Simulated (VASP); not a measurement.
Set up this calculation in VASP 6.6.1, as the native input.

* Task: single point
* Functional: PBE
* Potentials or basis: VASP PAW PBE potentials, release 64 (Ba_sv, Mn_pv, Li_sv, F)
* Cutoff: 750 eV
* k mesh: 4 × 4 × 2
* Occupations: tetrahedron
* Spin: no spin polarisation
* Dipole correction: no
* Further INCAR settings: ALGO = Normal; EDIFF = 1e-06; NBANDS = 43

The structure of BaLiMnF lies in POSCAR:

```
BaLiMnF
1.0
    4.1049053830      0.0000000000      0.0000000000
    0.0000000000      4.1049053830      0.0000000000
    0.0000000000      0.0000000000      9.5355845735
Ba Mn Li F
2 2 2 2
Direct
    0.2500000000      0.2500000000      0.3264253401
    0.7500000000      0.7500000000      0.6735746599
    0.2500000000      0.7500000000      0.0000000000
    0.7500000000      0.2500000000      0.0000000000
    0.7500000000      0.7500000000      0.1442862533
    0.2500000000      0.2500000000      0.8557137467
    0.2500000000      0.7500000000      0.5000000000
    0.7500000000      0.2500000000      0.5000000000
```

The input as run:

INCAR

```
SYSTEM = BaLiMnF
PREC = Accurate
ENCUT = 750
EDIFF = 1E-6
ISMEAR = -5
SIGMA = 0.1
LREAL = .False.
LASPH = .True.
NELM = 120
ALGO = Normal
ISIF = 2
LWAVE = .False.
LCHARG = .True.
GGA = PE
LELF = .True.
LVHAR = .True.
NBANDS = 43
GGA_COMPAT = .False.
```

KPOINTS

```
regular mesh
0
Gamma
  4 4 2
  0 0 0
```

Potentials or basis: VASP PAW PBE potentials, release 64 (Ba_sv, Mn_pv, Li_sv, F).

Run with:

```console
$ cat potpaw_PBE.64/Ba_sv/POTCAR potpaw_PBE.64/Mn_pv/POTCAR potpaw_PBE.64/Li_sv/POTCAR potpaw_PBE.64/F/POTCAR > POTCAR
$ mpirun -np 1 vasp_std > vasp.out
```

Results of the run:

```json
{"Pressure": "0.5 GPa", "Largest force": "0.138 eV/Å", "Band gap on the k mesh": "zero (bands 33 and 34 overlap by 0.57 eV)"}
```

Caveat: the k points lie up to 0.38 Å⁻¹ apart, too coarse for converged energies and pressures of a metal; spin-orbit coupling is left out, which moves the levels of the heavy elements; the run has no spin polarisation; tetrahedron occupations give inexact forces and stress in metals.

Run time: 6.9 min on 1 thread of Intel Xeon 8259CL (shared host), peak memory 0.46 GiB.
